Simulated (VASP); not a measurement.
LaAgS2:

```xyz
4
Lattice="2.1300 1.2298 5.8107 -2.1300 1.2298 5.8107 0.0000 -2.4596 5.8107" Properties=species:S:1:pos:R:3 pbc="T T T"
Ag    2.1300    1.2298    5.8107
La    0.0000    0.0000    8.7160
S     0.0000    0.0000    4.4003
S     0.0000    0.0000   13.0316
```

This cell differs from its parent crystal: uniaxial z strain -2.0%.

Base run:

| Item | Value |
| --- | --- |
| Program | VASP 6.6.1 |
| Functional | PBE |
| Potentials or basis | VASP PAW PBE potentials, release 64 (Ag, La, S) |
| Cutoff | 520 eV |
| k mesh | 8 × 8 × 8 |
| Occupations | fermi-dirac, width 0.02 eV |
| Spin | no spin polarisation |

Its results: band gap on the k mesh 2.21 eV (least direct gap 2.22 eV); pressure 1.1 GPa; largest force 0.038 eV/Å.

Q: The run is repeated on the same cell with these changes: functional from PBE to r2SCAN; occupations from fermi-dirac, width 0.02 eV to gaussian, width 0.01 eV. What comes out?

A: Band gap on the k mesh 2.56 eV (least direct gap 2.57 eV); pressure 0.9 GPa; largest force 0.009 eV/Å.

Caveats: spin-orbit coupling is left out, which moves the levels of the heavy elements; the PAW data sets were made with another functional, which shifts forces and pressure a little (at least some runs).

A k mesh can miss the band edges.

Wall time of the runs with 4 atoms in the input: PBE single point, 3.7 min; r2SCAN single point, 17 min. They ran on one MPI rank of AMD EPYC 9R45 (Zen 5). Launch command: `mpirun -np 1 vasp_std > vasp.out`. Each time covers all that its run computed. The hosts were shared with other jobs.
